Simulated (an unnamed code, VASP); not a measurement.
# Sr: VASP beside the unnamed code

```
Sr
1.0
     4.39620    0.00000    0.00000
    -2.19810    3.80722    0.00000
     0.00000    0.00000    7.05000
Sr
2
Direct
  0.33333 0.66667 0.25000
  0.66667 0.33333 0.75000
```

Change from the starting cell: equal xx and yy strain of +2 %.

Alike in both runs: task single point; functional LDA; k mesh 10 × 10 × 5; occupations fermi-dirac, width 0.08 eV; no spin polarisation.

|  | VASP | unnamed code |
| --- | --- | --- |
| version | VASP 6.6.1 | unnamed code |
| potentials or method | VASP PAW LDA potentials, release 64 (Sr_sv), cutoff 520 eV | all-electron LAPW, scalar-relativistic |

```tsv
	VASP	unnamed code	unnamed code less VASP
pressure (GPa)	-1.9	-1.8	+0.01
traceless stress, the component that is largest in VASP (GPa)	0.21	0.21	+0.001
```

LDA's correlation is that of Perdew and Zunger in VASP and of Perdew and Wang (1992) in the unnamed code. The unnamed code ran all-electron here, and VASP with PAW potentials.

Cost of the runs:

|  | VASP | unnamed code |
| --- | --- | --- |
| wall time | not given | 5.2 s |
| run on | 1 core | 1 thread |
| processor | Intel Xeon Platinum 8488C (Sapphire Rapids) | Arm Neoverse V2 |
| launch command | `mpirun -np 1 vasp_std > vasp.out` | `dft run input.yaml --threads 1 --pin off --max-ram 3072MiB --backend cpu --events-out ev --progress --plain --runs-dir out` |

Each time is that of a single run on a shared host, so it is rough. A time includes anything else that the run computed. The unnamed code was a development build. These times show the scale of the cost.
